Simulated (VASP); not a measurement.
**MgSe: electric field gradients with PBEsol**

The system is MgSe.

```
Mg Se
1.0
     4.20735    0.00000    0.00000
    -2.10367    3.64367    0.00000
     0.00000    0.00000    6.79392
Mg Se
2 2
Cartesian
  2.1037 1.2146 3.3855
  0.0000 2.4291 6.7825
  2.1037 1.2146 5.9561
  0.0000 2.4291 2.5592
```

This cell differs from its parent crystal: volume scaled by 0.99.

```yaml
Program: VASP 6.6.1
Task: electric field gradients
Functional: PBEsol
Potentials_or_basis: VASP PAW PBE potentials, release 64 (Mg, Se)
Cutoff: 520 eV
k_mesh: 7 × 7 × 4
Occupations: fermi-dirac, width 0.01 eV
Spin: no spin polarisation
Dipole_correction: no
Further_INCAR_settings: ALGO = Normal; EDIFF = 1e-08; NBANDS = 16
```

```yaml
Pressure: 0.2 GPa
Largest_force: 0.013 eV/Å
Band_gap_on_the_k_mesh: 2.56 eV, direct
```

Forces in eV/Å, atoms in the order of the input:
```
Mg   0.000  0.000 -0.013
Mg   0.000  0.000 -0.013
Se   0.000  0.000  0.013
Se   0.000  0.000  0.013
```

Stress tensor (GPa, compression positive):
```
0.25 0.00 0.00
0.00 0.25 0.00
0.00 0.00 0.17
```

Levels at points of the mesh, in eV from the valence-band top:
```tsv
k point	band 6	band 7	band 8	band 9	band 10	band 11
(0.00, 0.00, 0.00)	-0.06	-0.06	0.00	2.56	3.86	6.75
(0.00, 0.00, 0.50)	-0.29	-0.29	-0.29	4.11	4.11	6.91
```

Electric field gradients, principal values (V/Å²):
| atom | least | middle | greatest (by size) |
| --- | --- | --- | --- |
| 1 Mg | -0.403 | -0.403 | 0.807 |
| 2 Mg | -0.403 | -0.403 | 0.807 |
| 3 Se | 0.315 | 0.316 | -0.631 |
| 4 Se | 0.315 | 0.316 | -0.631 |

Wall time 30 s on 1 thread of Intel(R) Xeon(R) Platinum 8488C (Sapphire Rapids), with other jobs on the host, peak memory 0.24 GiB.

Caveat: without QUAD_EFG the Cq values of the log hold for a quadrupole moment of 1 mb, not for the nuclei; the PAW data sets were made with another functional, which shifts forces and pressure a little.
